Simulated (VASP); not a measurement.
# TlBr (Pm-3m) in VASP: single point with PBE+D3(BJ)

Aim: the single point of TlBr with PBE+D3(BJ).

Everything below comes from runs of VASP 6.6.1. Logs are shortened: lines on timing, memory, paths and dates and some standing lists are left out, and cuts for length are marked.

**1. The cell of the first run**

The structure is cubic, space group Pm-3m (No. 221). The conventional cell has a = 3.980 Å, b = 3.980 Å, c = 3.980 Å, α = 90.00°, β = 90.00°, γ = 90.00°. Tl (site symmetry m-3m) has 8 Br at 3.45 Å and 6 Tl at 3.98 Å within 4.5 Å. Br (site symmetry m-3m) has 8 Tl at 3.45 Å and 6 Br at 3.98 Å within 4.5 Å.

**2. Single point, PBE+D3(BJ)**

Contents of INCAR:

```
PREC     = Accurate       # precision mode
ENCUT    = 500            # plane-wave cutoff, eV
EDIFF    = 1E-6           # SCF threshold, eV
ISMEAR   = -1             # smearing method
SIGMA    = 0.02           # smearing width, eV
LREAL    = False          # projectors in reciprocal space
LASPH    = True           # aspherical terms in the spheres
NELM     = 120            # most SCF steps
ALGO     = Normal         # electronic algorithm
ISIF     = 2              # what is computed and relaxed
LWAVE    = False          # write WAVECAR
LCHARG   = True           # write CHGCAR
GGA      = PE             # functional
IVDW     = 12             # dispersion correction
LELF     = True           # ELF
LVHAR    = True         
NBANDS   = 17             # bands
GGA_COMPAT= False
```

Contents of KPOINTS:

```
Automatic mesh
0
Gamma
  4 4 4
```

Contents of POSCAR:

```
TlBr
1.0
    3.9800000000      0.0000000000      0.0000000000
    0.0000000000      3.9800000000      0.0000000000
    0.0000000000      0.0000000000      3.9800000000
Tl Br
1 1
Direct
    0.0000000000      0.0000000000      0.0000000000
    0.5000000000      0.5000000000      0.5000000000
```

Potentials or basis: VASP PAW PBE potentials, release 64 (Tl_d, Br).

Launch:

```bash
> cat potpaw_PBE.64/Tl_d/POTCAR potpaw_PBE.64/Br/POTCAR > POTCAR
> mpirun -np 1 vasp_std > vasp.out
```

OUTCAR:

```text
PREC = Accurate
   ENCUT = 500
   EDIFF = 1E-6
   ISMEAR = -1
   LREAL = False
   LASPH = True
   NELM = 120
   ISIF = 2
   GGA = PE
   IVDW = 12
 IVDW          = 12

 ion  position               nearest neighbor table
   1  0.000  0.000  0.000-   2 3.45   2 3.45   2 3.45   2 3.45   2 3.45   2 3.45   2 3.45   2 3.45

   2  0.500  0.500  0.500-   1 3.45   1 3.45   1 3.45   1 3.45   1 3.45   1 3.45   1 3.45   1 3.45

  LATTYP: Found a simple cubic cell.
 ALAT       =     3.9800000000

  Lattice vectors:

 A1 = (   3.9800000000,   0.0000000000,   0.0000000000)
 A2 = (   0.0000000000,   3.9800000000,   0.0000000000)
 A3 = (   0.0000000000,   0.0000000000,   3.9800000000)

Analysis of symmetry for initial positions (statically):
=====================================================================
 Subroutine PRICEL returns:
 Original cell was already a primitive cell.

 Routine SETGRP: Setting up the symmetry group for a
 simple cubic supercell.

 Subroutine GETGRP returns: Found 48 space group operations
 (whereof 48 operations were pure point group operations)
 out of a pool of 48 trial point group operations.

The static configuration has the point symmetry O_h .

Analysis of symmetry for dynamics (positions and initial velocities):
=====================================================================
 Subroutine PRICEL returns:
 Original cell was already a primitive cell.

 Routine SETGRP: Setting up the symmetry group for a
 simple cubic supercell.

 Subroutine GETGRP returns: Found 48 space group operations
 (whereof 48 operations were pure point group operations)
 out of a pool of 48 trial point group operations.

The dynamic configuration has the point symmetry O_h .

 Subroutine INISYM returns: Found 48 space group operations
 (whereof 48 operations are pure point group operations),
 and found     1 'primitive' translations

----------------------------------------------------------------------------------------

                                     Primitive cell

  volume of cell :      63.0448

  direct lattice vectors                    reciprocal lattice vectors
     3.980000000  0.000000000  0.000000000     0.251256281  0.000000000  0.000000000
     0.000000000  3.980000000  0.000000000     0.000000000  0.251256281  0.000000000
     0.000000000  0.000000000  3.980000000     0.000000000  0.000000000  0.251256281

  length of vectors
[... 64 lines left out ...]
   LASPH  =      T    aspherical Exc in radial PAW
   ENCUT  =  500.0 eV  36.75 Ry    6.06 a.u.   7.26  7.26  7.26*2*pi/ulx,y,z
   NELM   =    120;   NELMIN=  2; NELMDL= -5     # of ELM steps
   EDIFF  = 0.1E-05   stopping-criterion for ELM
   LREAL  =      F    real-space projection
   EDIFFG = 0.1E-04   stopping-criterion for IOM
   NSW    =      0    number of steps for IOM
   IBRION =     -1    ionic relax: 0-MD 1-quasi-New 2-CG
   NFREE  =      0    steps in history (QN), initial steepest desc. (CG)
   ISIF   =      2    stress and relaxation
   ISYM   =      2    0-nonsym 1-usesym 2-fastsym
   POTIM  = 0.5000    time-step for ionic-motion
   TEBEG  =    0.0;   TEEND  =   0.0 temperature during run
   PSTRESS=    0.0 pullay stress
   NELECT =      20.0000    total number of electrons
   NUPDOWN=      -1.0000    fix difference up-down
   EMIN   =  10.00;   EMAX   =-10.00  energy-range for DOS
   EFERMI =   0.00;   METHOD = LEGACY
   ISMEAR =    -1;   SIGMA  =   0.02  broadening in eV -4-tet -1-fermi 0-gaus
   EFERMI_NEDOS =   21; number of points for ismear=-14 and -15
   IALGO  =     38    algorithm
   IMIX   =      4    mixing-type and parameters
     AMIX     =   0.40;   BMIX     =  1.00
     AMIX_MAG =   1.60;   BMIX_MAG =  1.00
  volume/ion in A,a.u.               =      31.52       212.72
  Fermi-wavevector in a.u.,A,eV,Ry     =   1.116525  2.109926 16.961403  1.246628
  Thomas-Fermi vector in A             =   2.253140
   LORBIT       =      0    0 simple, 1 ext, 2 COOP (PROOUT), +10 PAW based schemes
   GGA     = PE    functional components
   LHFCALC =     F    Hartree Fock is set to
   AEXX    =    0.0000 exact exchange contribution
   IVDW    =    12    specifies the selected vdW correction
   LEPSILON=     F    determine dielectric tensor
   LRPA    =     F    only Hartree local field effects (RPA)
 non-spin polarized calculation
  energy-cutoff  :      500.00
  volume of cell :       63.04
 maximum number of plane-waves:      1628
 NGX is ok and might be reduce to    30
   NGX = 15   NGY = 15   NGZ = 15

 number of electron      20.0000005 magnetization

 Free energy of the ion-electron system (eV)
  ---------------------------------------------------
  ext. energy  EPLUGINS =         0.00000000
  ---------------------------------------------------
  free energy    TOTEN  =        -5.52069729 eV

  energy without entropy =       -5.52069729  energy(sigma->0) =       -5.52069729

 E-fermi :   2.8764     XC(G=0):  -8.9666

 val. band max:        2.3901974160   @ k =   0.5000   0.0000   0.0000
 cond. band min:       4.2450892904   @ k =   0.5000   0.0000   0.0000
 fundamental gap:      1.8548918744
 Fermi energy:         2.8764156952

 k-point     1 :       0.0000    0.0000    0.0000
  band No.  band energies     occupation
      1     -11.3370      2.00000
      2      -7.7272      2.00000
      3      -7.7272      2.00000
      4      -7.5505      2.00000
      5      -7.5505      2.00000
      6      -7.5505      2.00000
[... 177 lines left out ...]
      4      -7.6849      2.00000
      5      -7.4962      2.00000
      6      -7.4962      2.00000
[... 9 lines left out ...]
     16      15.2141      0.00000
     17      18.6244      0.00000

------------------------ aborting loop because EDIFF is reached ----------------------------------------

 Edisp (eV)   -0.54797

 E8    (eV) :    -0.2574

  FORCE on cell =-STRESS in cart. coord.  units (eV):
  Direction    XX          YY          ZZ          XY          YZ          ZX
  --------------------------------------------------------------------------------------
  -------------------------------------------------------------------------------------
  Total       0.03778     0.03778     0.03778    -0.00000    -0.00000    -0.00000
  in kB       0.96020     0.96020     0.96020    -0.00000    -0.00000    -0.00000
  external pressure =        0.96 kB  Pullay stress =        0.00 kB

 VOLUME and BASIS-vectors are now :
 -----------------------------------------------------------------------------
  energy-cutoff  :      500.00
  volume of cell :       63.04
      direct lattice vectors                 reciprocal lattice vectors
     3.980000000  0.000000000  0.000000000     0.251256281  0.000000000  0.000000000
     0.000000000  3.980000000  0.000000000     0.000000000  0.251256281  0.000000000
     0.000000000  0.000000000  3.980000000     0.000000000  0.000000000  0.251256281

 POSITION                                       TOTAL-FORCE (eV/Angst)
 -----------------------------------------------------------------------------------
      0.00000      0.00000      0.00000         0.000000      0.000000      0.000000
      1.99000      1.99000      1.99000         0.000000      0.000000      0.000000
 -----------------------------------------------------------------------------------
    total drift:                               -0.000000     -0.000000     -0.000000

  FREE ENERGIE OF THE ION-ELECTRON SYSTEM (eV)
  ---------------------------------------------------
  free  energy   TOTEN  =        -6.0686626305 eV

  energy  without entropy=       -6.0686626305  energy(sigma->0) =       -6.06866263
```

Run time: 14 s. Hardware: 1 thread of AMD EPYC 7R43 (Zen 3), shared host; peak memory 0.14 GiB.

What came out:

| Property | Result |
| --- | --- |
| Free energy | -6.0687 eV |
| Pressure | 0.1 GPa |
| Band gap on the k mesh | 1.85 eV |
| Dispersion energy per atom | -0.274 eV |

Levels at points of the mesh, in eV from the valence-band top:
```csv
k point,band 8,band 9,band 10,band 11,band 12,band 13
"(0.00, 0.00, 0.00)",-1.30,-1.30,-1.30,7.01,7.01,7.22
"(0.50, 0.00, 0.00)",-0.80,-0.80,0.00,1.85,5.76,5.76
"(0.50, 0.50, 0.00)",-2.93,-2.93,-0.71,4.87,4.87,7.38
"(0.50, 0.50, 0.50)",-1.92,-1.92,-1.92,2.14,2.14,2.14
```

Caveat: three body term missing; spin-orbit coupling is left out, which moves the levels of the heavy elements. PBE gaps usually lie below the measured ones, often by a third to a half.
